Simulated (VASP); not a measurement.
# Tl (Pm-3m) in VASP: a series of runs, part 2 of 2

VASP 6.6.1. The steps go on from the part before.

### 3 Electric field gradients, PBE (volume scaled by 0.98)

Contents of INCAR:

```
SYSTEM = Tl
PREC     = Accurate       ! precision mode
ENCUT    = 520            ! plane-wave cutoff, eV
EDIFF    = 1E-8           ! SCF threshold, eV
ISMEAR   = -1             ! smearing method
SIGMA    = 0.08           ! smearing width, eV
LREAL    = .FALSE.        ! projectors in reciprocal space
LASPH    = .TRUE.         ! aspherical terms in the spheres
NELM     = 60             ! most SCF steps
ALGO     = Normal         ! electronic algorithm
ISIF     = 2              ! what is computed and relaxed
LWAVE    = .FALSE.        ! write WAVECAR
LCHARG   = .FALSE.        ! write CHGCAR
GGA      = PE             ! functional
LEFG     = .TRUE.       
NBANDS   = 12             ! bands
```

Contents of KPOINTS:

```
Automatic mesh
0
G
  13 13 13
  0 0 0
```

Contents of POSCAR:

```
Tl
1.0
    3.2291887796      0.0000000000      0.0000000000
    0.0000000000      3.2291887796      0.0000000000
    0.0000000000      0.0000000000      3.2291887796
Tl
1
Direct
    0.0000000000      0.0000000000      0.0000000000
```

Potentials or basis: VASP PAW PBE potentials, release 64 (Tl_d).

Command:

```bash
$ cat potpaw_PBE.64/Tl_d/POTCAR > POTCAR
$ mpirun -np 1 vasp_std > vasp.out
```

OUTCAR:

```text
SYSTEM = Tl
   PREC = Accurate
   ENCUT = 520
   EDIFF = 1E-8
   ISMEAR = -1
   LREAL = .FALSE.
   LASPH = .TRUE.
   NELM = 60
   ISIF = 2
   GGA = PE

 ion  position               nearest neighbor table
   1  0.000  0.000  0.000-

  LATTYP: Found a simple cubic cell.
 ALAT       =     3.2291887796

  Lattice vectors:

 A1 = (   3.2291887796,   0.0000000000,   0.0000000000)
 A2 = (   0.0000000000,   3.2291887796,   0.0000000000)
 A3 = (   0.0000000000,   0.0000000000,   3.2291887796)

Analysis of symmetry for initial positions (statically):
=====================================================================
 Subroutine PRICEL returns:
 Original cell was already a primitive cell.

 Routine SETGRP: Setting up the symmetry group for a
 simple cubic supercell.

 Subroutine GETGRP returns: Found 48 space group operations
 (whereof 48 operations were pure point group operations)
 out of a pool of 48 trial point group operations.

The static configuration has the point symmetry O_h .

Analysis of symmetry for dynamics (positions and initial velocities):
=====================================================================
 Subroutine PRICEL returns:
 Original cell was already a primitive cell.

 Routine SETGRP: Setting up the symmetry group for a
 simple cubic supercell.

 Subroutine GETGRP returns: Found 48 space group operations
 (whereof 48 operations were pure point group operations)
 out of a pool of 48 trial point group operations.

The dynamic configuration has the point symmetry O_h .

 Subroutine INISYM returns: Found 48 space group operations
 (whereof 48 operations are pure point group operations),
 and found     1 'primitive' translations

----------------------------------------------------------------------------------------

                                     Primitive cell

  volume of cell :      33.6729

  direct lattice vectors                    reciprocal lattice vectors
     3.229188780  0.000000000  0.000000000     0.309675299  0.000000000  0.000000000
     0.000000000  3.229188780  0.000000000     0.000000000  0.309675299  0.000000000
     0.000000000  0.000000000  3.229188780     0.000000000  0.000000000  0.309675299

  length of vectors
     3.229188780  3.229188780  3.229188780     0.309675299  0.309675299  0.309675299

  position of ions in fractional coordinates (direct lattice)
     0.000000000  0.000000000  0.000000000

  ion indices of the primitive-cell ions
   primitive index   ion index
                 1           1

----------------------------------------------------------------------------------------

 KPOINTS: Automatic mesh

Automatic generation of k-mesh.
 Grid dimensions read from file:
 generate k-points for:   13   13   13

 Generating k-lattice:

  Cartesian coordinates                     Fractional coordinates (reciprocal lattice)
     0.023821177  0.000000000  0.000000000     0.076923077  0.000000000  0.000000000
[... 65 lines left out ...]
   ISIF   =      2    stress and relaxation
   ISYM   =      2    0-nonsym 1-usesym 2-fastsym
   POTIM  = 0.5000    time-step for ionic-motion
   TEBEG  =    0.0;   TEEND  =   0.0 temperature during run
   PSTRESS=    0.0 pullay stress
   NELECT =      13.0000    total number of electrons
   NUPDOWN=      -1.0000    fix difference up-down
   EMIN   =  10.00;   EMAX   =-10.00  energy-range for DOS
   EFERMI =   0.00;   METHOD = LEGACY
   ISMEAR =    -1;   SIGMA  =   0.08  broadening in eV -4-tet -1-fermi 0-gaus
   EFERMI_NEDOS =   21; number of points for ismear=-14 and -15
   IALGO  =     38    algorithm
   IMIX   =      4    mixing-type and parameters
     AMIX     =   0.40;   BMIX     =  1.00
     AMIX_MAG =   1.60;   BMIX_MAG =  1.00
  volume/ion in A,a.u.               =      33.67       227.24
  Fermi-wavevector in a.u.,A,eV,Ry     =   1.192054  2.252655 19.333773  1.420992
  Thomas-Fermi vector in A             =   2.328101
   LORBIT       =      0    0 simple, 1 ext, 2 COOP (PROOUT), +10 PAW based schemes
   GGA     = PE    functional components
   LHFCALC =     F    Hartree Fock is set to
   AEXX    =    0.0000 exact exchange contribution
   IVDW    =     0    specifies the selected vdW correction
   LEPSILON=     F    determine dielectric tensor
   LRPA    =     F    only Hartree local field effects (RPA)
 non-spin polarized calculation
  energy-cutoff  :      520.00
  volume of cell :       33.67
 maximum number of plane-waves:       926
   NGX = 13   NGY = 13   NGZ = 13

 number of electron      13.0000007 magnetization

 Free energy of the ion-electron system (eV)
  ---------------------------------------------------
  ext. energy  EPLUGINS =         0.00000000
  ---------------------------------------------------
  free energy    TOTEN  =        -2.09477280 eV

  energy without entropy =       -2.07979639  energy(sigma->0) =       -2.08728459

 E-fermi :   5.1216     XC(G=0):  -9.3121

 val. band max:        5.1034556032   @ k =   0.4615   0.4615   0.1538
 cond. band min:       5.1619584664   @ k =   0.3077   0.0769   0.0769
 fundamental gap:      0.0585028633
 Fermi energy:         5.1216472426

 k-point     1 :       0.0000    0.0000    0.0000
  band No.  band energies     occupation
      1      -7.0743      2.00000
      2      -7.0743      2.00000
      3      -6.1637      2.00000
      4      -6.1637      2.00000
      5      -6.1637      2.00000
      6      -4.3192      2.00000
      7      11.6128      0.00000
      8      11.6128      0.00000
      9      11.6128      0.00000
     10      14.3178      0.00000
     11      16.0143      0.00000
     12      16.0143      0.00000
[... 331 lines left out ...]
 k-point    24 :       0.3846    0.3077    0.0000
  band No.  band energies     occupation
      1      -6.8313      2.00000
      2      -6.6634      2.00000
      3      -6.3683      2.00000
      4      -6.3133      2.00000
      5      -6.2082      2.00000
      6      -0.7998      2.00000
      7       4.8137      1.95831
      8       6.9809      0.00000
      9      12.3208      0.00000
     10      15.4469      0.00000
     11      17.4492      0.00000
     12      19.6185      0.00000

 [... further k-points ...]
[... 5 lines left out ...]
  --------------------------------------------------------------------------------------
  -------------------------------------------------------------------------------------
  Total        0.0905754      0.0905754      0.0905754     -0.0000000      0.0000000     -0.0000000
  in kB        4.3096348      4.3096348      4.3096348     -0.0000000      0.0000000     -0.0000000
  external PRESSURE =       4.3096348 kB  Pullay stress =       0.0000000 kB

 VOLUME and BASIS-vectors are now :
 -----------------------------------------------------------------------------
  energy-cutoff  :      520.00
  volume of cell :       33.67
      direct lattice vectors                 reciprocal lattice vectors
     3.229188780  0.000000000  0.000000000     0.309675299  0.000000000  0.000000000
     0.000000000  3.229188780  0.000000000     0.000000000  0.309675299  0.000000000
     0.000000000  0.000000000  3.229188780     0.000000000  0.000000000  0.309675299

 POSITION                                       TOTAL-FORCE (eV/Angst)
 -----------------------------------------------------------------------------------
      0.00000      0.00000      0.00000         0.000000      0.000000      0.000000
 -----------------------------------------------------------------------------------
    total drift:                                0.000000     -0.000000      0.000000

  FREE ENERGIE OF THE ION-ELECTRON SYSTEM (eV)
  ---------------------------------------------------
  free  energy   TOTEN  =        -2.0947727980 eV

  energy  without entropy=       -2.0797963856  energy(sigma->0) =       -2.08728459

 Electric field gradients (V/A^2)
---------------------------------------------------------------------
 ion       V_xx      V_yy      V_zz      V_xy      V_xz      V_yz
---------------------------------------------------------------------
   1       0.000    -0.000    -0.000    -0.000    -0.000    -0.000
---------------------------------------------------------------------

 Electric field gradients after diagonalization (V/A^2)
 (convention: |V_zz| > |V_xx| > |V_yy|)
----------------------------------------------------------------------
 ion       V_xx      V_yy      V_zz     asymmetry (V_yy - V_xx)/ V_zz
----------------------------------------------------------------------
   1      -0.000     0.000    -0.000      -0.224
----------------------------------------------------------------------

           NMR quadrupolar parameters

 Cq : quadrupolar parameter    Cq=e*Q*V_zz/h
 eta: asymmetry parameters     (V_yy - V_xx)/ V_zz
 Q  : nuclear electric quadrupole moment in mb (millibarn)
----------------------------------------------------------------------
 ion       Cq(MHz)       eta       Q (mb)
----------------------------------------------------------------------
   1      -0.000      -0.224       1.000
----------------------------------------------------------------------
```

It took 15 s on 1 thread of Intel Xeon Platinum 8175M at 2.50GHz (Skylake/Cascade Lake), shared host; peak memory 0.15 GiB.

What came out:

```
Free energy : -2.0948 eV
Pressure    : 0.4 GPa
```

Caveat: without QUAD_EFG the Cq values of the log hold for a quadrupole moment of 1 mb, not for the nuclei; spin-orbit coupling is left out, which moves the levels of the heavy elements.
